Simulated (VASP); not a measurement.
# KCu4I (Cmmm) in VASP: single point with PBE

Aim: the single point of KCu4I with PBE.

Everything below comes from runs of VASP 6.6.1. Logs are shortened: lines on timing, memory, paths and dates and some standing lists are left out, and cuts for length are marked.

### 1 The cell of the first run

Symmetry: Cmmm, No. 65, orthorhombic system. Conventional cell: a = 4.928 Å, b = 12.927 Å, c = 4.304 Å, α = 90.00°, β = 90.00°, γ = 90.00°. Within 4.4 Å of K (site symmetry mmm) lie 4 I at 3.27 Å and 14 Cu at 3.42 to 4.07 Å and 2 K at 4.30 Å. Cu (site symmetry m2m) has 6 Cu at 2.49 Å and 1 K at 3.42 Å within 3.5 Å. Cu (site symmetry 2/m) has 6 Cu at 2.46 to 2.49 Å within 3.3 Å. Within 4.4 Å of I (site symmetry mmm) lie 4 K at 3.27 Å and 8 Cu at 3.46 to 3.72 Å and 2 I at 4.30 Å.

The cell was generated, and may not be a known phase.

### 2 Single point, PBE

INCAR reads:

```
PREC = Accurate ; ENCUT = 520
EDIFF = 1E-6 ; ISMEAR = 0
SIGMA = 0.1 ; LREAL = False
LASPH = True ; NELM = 80
ALGO = Normal ; ISIF = 2
LWAVE = False ; LCHARG = True
GGA = PE ; LELF = True
LVHAR = True ; NBANDS = 39
```

KPOINTS reads:

```
Automatic mesh
0
Gamma
  8 8 8
```

POSCAR reads:

```
KCu4I
1.0
    2.4639137127     -6.4636750762      0.0000000000
    2.4639137127      6.4636750762      0.0000000000
    0.0000000000      0.0000000000      4.3043613741
K Cu I
1 4 1
Direct
    0.0000000000      0.0000000000      0.0000000000
    0.2649347849      0.7350652151      0.0000000000
    0.7350652151      0.2649347849      0.0000000000
    0.5000000000      0.0000000000      0.5000000000
    0.0000000000      0.5000000000      0.5000000000
    0.5000000000      0.5000000000      0.5000000000
```

Potentials or basis: VASP PAW PBE potentials, release 64 (K_sv, Cu, I).

Command:

```sh
cat potpaw_PBE.64/K_sv/POTCAR potpaw_PBE.64/Cu/POTCAR potpaw_PBE.64/I/POTCAR > POTCAR
mpirun -np 1 vasp_std > vasp.out
```

OUTCAR:

```text
PREC = Accurate
   ENCUT = 520
   EDIFF = 1E-6
   ISMEAR = 0
   LREAL = False
   LASPH = True
   NELM = 80
   ISIF = 2
   GGA = PE

 ion  position               nearest neighbor table
   1  0.000  0.000  0.000-   6 3.27   6 3.27   6 3.27   6 3.27
   2  0.265  0.735  0.000-   4 2.49   5 2.49   4 2.49   5 2.49   3 2.49   3 2.49
   3  0.735  0.265  0.000-   4 2.49   5 2.49   4 2.49   5 2.49   2 2.49   2 2.49
   4  0.500  0.000  0.500-   5 2.46   5 2.46   2 2.49   2 2.49   3 2.49   3 2.49
   5  0.000  0.500  0.500-   4 2.46   4 2.46   2 2.49   2 2.49   3 2.49   3 2.49
   6  0.500  0.500  0.500-   1 3.27   1 3.27   1 3.27   1 3.27

  LATTYP: Found a base centered orthorhombic cell.
 ALAT       =     4.9278274254
 B/A-ratio  =     2.6233366221
 C/A-ratio  =     0.8734805427

  Lattice vectors:

 A1 = (   2.4639137127,  -6.4636750762,   0.0000000000)
 A2 = (   2.4639137127,   6.4636750762,   0.0000000000)
 A3 = (   0.0000000000,   0.0000000000,   4.3043613741)

Analysis of symmetry for initial positions (statically):
=====================================================================
 Subroutine PRICEL returns:
 Original cell was already a primitive cell.

 Routine SETGRP: Setting up the symmetry group for a
 base centered orthorhombic supercell.

 Subroutine GETGRP returns: Found  8 space group operations
 (whereof  8 operations were pure point group operations)
 out of a pool of  8 trial point group operations.

The static configuration has the point symmetry D_2h.

Analysis of symmetry for dynamics (positions and initial velocities):
=====================================================================
 Subroutine PRICEL returns:
 Original cell was already a primitive cell.

 Routine SETGRP: Setting up the symmetry group for a
 base centered orthorhombic supercell.

 Subroutine GETGRP returns: Found  8 space group operations
 (whereof  8 operations were pure point group operations)
 out of a pool of  8 trial point group operations.

The dynamic configuration has the point symmetry D_2h.

 Subroutine INISYM returns: Found  8 space group operations
 (whereof  8 operations are pure point group operations),
 and found     1 'primitive' translations

----------------------------------------------------------------------------------------

                                     Primitive cell

  volume of cell :     137.1020

  direct lattice vectors                    reciprocal lattice vectors
     2.463913713 -6.463675076  0.000000000     0.202929184 -0.077355374  0.000000000
     2.463913713  6.463675076  0.000000000     0.202929184  0.077355374  0.000000000
     0.000000000  0.000000000  4.304361374     0.000000000  0.000000000  0.232322501

  length of vectors
     6.917367004  6.917367004  4.304361374     0.217172990  0.217172990  0.232322501

  position of ions in fractional coordinates (direct lattice)
     0.000000000  0.000000000  0.000000000
     0.264934785  0.735065215  0.000000000
     0.735065215  0.264934785  0.000000000
     0.500000000  1.000000000  0.500000000
     1.000000000  0.500000000  0.500000000
     0.500000000  0.500000000  0.500000000

  ion indices of the primitive-cell ions
   primitive index   ion index
                 1           1
                 2           2
                 3           3
                 4           4
                 5           5
                 6           6

----------------------------------------------------------------------------------------

 KPOINTS: Automatic mesh

Automatic generation of k-mesh.
 Grid dimensions read from file:
 generate k-points for:    8    8    8

 Generating k-lattice:

  Cartesian coordinates                     Fractional coordinates (reciprocal lattice)
     0.025366148 -0.009669422  0.000000000     0.125000000 -0.000000000  0.000000000
     0.025366148  0.009669422  0.000000000    -0.000000000  0.125000000  0.000000000
     0.000000000  0.000000000  0.029040313     0.000000000  0.000000000  0.125000000

  Length of vectors
     0.027146624  0.027146624  0.029040313

  Shift w.r.t. Gamma in fractional coordinates (k-lattice)
     0.000000000  0.000000000  0.000000000

 Subroutine IBZKPT returns following result:
 ===========================================

 Found    105 irreducible k-points:

 Following reciprocal coordinates:
            Coordinates               Weight
  0.000000  0.000000  0.000000      1.000000
  0.125000 -0.000000  0.000000      4.000000
  0.250000 -0.000000  0.000000      4.000000
  0.375000  0.000000  0.000000      4.000000
  0.500000 -0.000000  0.000000      2.000000
  0.125000  0.125000  0.000000      2.000000
[... 16 lines left out ...]
  0.125000 -0.000000  0.125000      8.000000
  0.250000 -0.000000  0.125000      8.000000
 [... further k-points ...]
   k-points           NKPTS =    105   k-points in BZ     NKDIM =    105   number of bands    NBANDS=     39
   number of dos      NEDOS =    301   number of ions     NIONS =      6
   total plane-waves  NPLWV =  93312
   dimension x,y,z NGX =    54 NGY =   54 NGZ =   32
   dimension x,y,z NGXF=   108 NGYF=  108 NGZF=   64
   ions per type =               1   4   1
   NGX,Y,Z   is equivalent  to a cutoff of  12.98, 12.98, 12.36 a.u.
   NGXF,Y,Z  is equivalent  to a cutoff of  25.96, 25.96, 24.72 a.u.
 SYSTEM =  unknown system
   PREC   = accura    normal or accurate (medium, high low for compatibility)
   ISTART =      0    job   : 0-new  1-cont  2-samecut
   ICHARG =      2    charge: 1-file 2-atom 10-const
   ISPIN  =      1    spin polarized calculation?
   LNONCOLLINEAR =      F non collinear calculations
   LSORBIT =      F    spin-orbit coupling
   LASPH  =      T    aspherical Exc in radial PAW
   ENCUT  =  520.0 eV  38.22 Ry    6.18 a.u.  12.86 12.86  8.00*2*pi/ulx,y,z
   NELM   =     80;   NELMIN=  2; NELMDL= -5     # of ELM steps
   EDIFF  = 0.1E-05   stopping-criterion for ELM
   LREAL  =      F    real-space projection
   EDIFFG = 0.1E-04   stopping-criterion for IOM
   NSW    =      0    number of steps for IOM
   IBRION =     -1    ionic relax: 0-MD 1-quasi-New 2-CG
   NFREE  =      0    steps in history (QN), initial steepest desc. (CG)
   ISIF   =      2    stress and relaxation
   ISYM   =      2    0-nonsym 1-usesym 2-fastsym
   POTIM  = 0.5000    time-step for ionic-motion
   TEBEG  =    0.0;   TEEND  =   0.0 temperature during run
   PSTRESS=    0.0 pullay stress
   NELECT =      60.0000    total number of electrons
   NUPDOWN=      -1.0000    fix difference up-down
   EMIN   =  10.00;   EMAX   =-10.00  energy-range for DOS
   EFERMI =   0.00;   METHOD = LEGACY
   ISMEAR =     0;   SIGMA  =   0.10  broadening in eV -4-tet -1-fermi 0-gaus
   EFERMI_NEDOS =   21; number of points for ismear=-14 and -15
   IALGO  =     38    algorithm
   IMIX   =      4    mixing-type and parameters
     AMIX     =   0.40;   BMIX     =  1.00
     AMIX_MAG =   1.60;   BMIX_MAG =  1.00
  volume/ion in A,a.u.               =      22.85       154.20
  Fermi-wavevector in a.u.,A,eV,Ry     =   1.242922  2.348783 21.019042  1.544856
  Thomas-Fermi vector in A             =   2.377256
   LORBIT       =      0    0 simple, 1 ext, 2 COOP (PROOUT), +10 PAW based schemes
   GGA     = PE    functional components
   LHFCALC =     F    Hartree Fock is set to
   AEXX    =    0.0000 exact exchange contribution
   IVDW    =     0    specifies the selected vdW correction
   LEPSILON=     F    determine dielectric tensor
   LRPA    =     F    only Hartree local field effects (RPA)
 non-spin polarized calculation
 Gauss-broadening in eV      SIGMA  =   0.10
  energy-cutoff  :      520.00
  volume of cell :      137.10
 maximum number of plane-waves:      3720
 NGX is ok and might be reduce to    54

 number of electron      60.0000002 magnetization

 Free energy of the ion-electron system (eV)
  ---------------------------------------------------
  ext. energy  EPLUGINS =         0.00000000
  ---------------------------------------------------
  free energy    TOTEN  =       -17.55294413 eV

  energy without entropy =      -17.54751364  energy(sigma->0) =      -17.55022889

 E-fermi :   3.2644     XC(G=0):  -9.3687

 val. band max:        3.2608320082   @ k =   0.3750   0.2500   0.5000
 cond. band min:       3.2710719750   @ k =   0.3750   0.1250   0.5000
 fundamental gap:      0.0102399669
 Fermi energy:         3.2644194320

 k-point     1 :       0.0000    0.0000    0.0000
  band No.  band energies     occupation
      1     -26.6827      2.00000
      2     -10.2354      2.00000
      3     -10.2171      2.00000
      4     -10.2012      2.00000
      5      -9.2571      2.00000
      6      -2.8691      2.00000
[... 31 lines left out ...]
     38       9.8479      0.00000
     39      10.2903      0.00000

 k-point     2 :       0.1250   -0.0000    0.0000
  band No.  band energies     occupation
      1     -26.6825      2.00000
      2     -10.3033      2.00000
      3     -10.2166      2.00000
      4     -10.1994      2.00000
      5      -9.1673      2.00000
      6      -2.7818      2.00000
[... 31 lines left out ...]
     38       9.6104      0.00000
     39       9.9474      0.00000

 k-point     3 :       0.2500   -0.0000    0.0000
  band No.  band energies     occupation
      1     -26.6820      2.00000
      2     -10.4351      2.00000
      3     -10.2153      2.00000
      4     -10.1950      2.00000
      5      -8.9815      2.00000
      6      -2.5258      2.00000
[... 31 lines left out ...]
     38       9.8382      0.00000
     39      10.2386      0.00000

 k-point     4 :       0.3750    0.0000    0.0000
  band No.  band energies     occupation
      1     -26.6814      2.00000
      2     -10.5407      2.00000
      3     -10.2140      2.00000
      4     -10.1905      2.00000
      5      -8.8201      2.00000
      6      -2.1253      2.00000
[... 31 lines left out ...]
     38       9.6645      0.00000
     39      10.4331      0.00000
[... 754 lines left out ...]
     38       9.7051      0.00000
     39      10.2915      0.00000

 k-point    23 :       0.1250   -0.0000    0.1250
  band No.  band energies     occupation
      1     -26.6816      2.00000
      2     -10.3180      2.00000
      3     -10.2262      2.00000
      4     -10.2146      2.00000
      5      -9.1052      2.00000
      6      -2.6534      2.00000
[... 31 lines left out ...]
     38       9.6676      0.00000
     39       9.8126      0.00000

 k-point    24 :       0.2500   -0.0000    0.1250
  band No.  band energies     occupation
      1     -26.6811      2.00000
      2     -10.4210      2.00000
      3     -10.2185      2.00000
      4     -10.2135      2.00000
      5      -8.9663      2.00000
      6      -2.4013      2.00000
[... 31 lines left out ...]
     38       9.4481      0.00000
     39      10.0309      0.00000

 [... further k-points ...]
[... 5 lines left out ...]
  --------------------------------------------------------------------------------------
  -------------------------------------------------------------------------------------
  Total        0.4466617      0.2490815      0.4648716      0.0000000      0.0000000      0.0000000
  in kB        5.2197005      2.9107730      5.4325022      0.0000000      0.0000000      0.0000000
  external PRESSURE =       4.5209919 kB  Pullay stress =       0.0000000 kB

 VOLUME and BASIS-vectors are now :
 -----------------------------------------------------------------------------
  energy-cutoff  :      520.00
  volume of cell :      137.10
      direct lattice vectors                 reciprocal lattice vectors
     2.463913713 -6.463675076  0.000000000     0.202929184 -0.077355374  0.000000000
     2.463913713  6.463675076  0.000000000     0.202929184  0.077355374  0.000000000
     0.000000000  0.000000000  4.304361374     0.000000000  0.000000000  0.232322501

 POSITION                                       TOTAL-FORCE (eV/Angst)
 -----------------------------------------------------------------------------------
      0.00000      0.00000      0.00000        -0.000000     -0.000000      0.000000
      2.46391      3.03877      0.00000        -0.000000     -0.014139      0.000000
      2.46391     -3.03877      0.00000        -0.000000      0.014139      0.000000
      1.23196     -3.23184      2.15218         0.000000     -0.000000      0.000000
      1.23196      3.23184      2.15218        -0.000000     -0.000000      0.000000
      2.46391      0.00000      2.15218        -0.000000     -0.000000      0.000000
 -----------------------------------------------------------------------------------
    total drift:                                0.000000      0.000000     -0.000000

  FREE ENERGIE OF THE ION-ELECTRON SYSTEM (eV)
  ---------------------------------------------------
  free  energy   TOTEN  =       -17.5529441345 eV

  energy  without entropy=      -17.5475136357  energy(sigma->0) =      -17.55022889
```

Wall time 14 min (1 thread of Intel Xeon 8481C, shared host); peak memory 0.64 GiB.

What came out:

```
Free energy            : -17.5529 eV
Pressure               : 0.5 GPa
Largest force          : 0.014 eV/Å
Band gap on the k mesh : zero (bands 30 and 31 overlap by 2.18 eV)
```

Forces on the atoms (eV/Å):
```
K    0.000  0.000  0.000
Cu   0.000 -0.014  0.000
Cu   0.000  0.014  0.000
Cu   0.000  0.000  0.000
Cu   0.000  0.000  0.000
I    0.000  0.000  0.000
```

Caveat: spin-orbit coupling is left out, which moves the levels of the heavy elements.
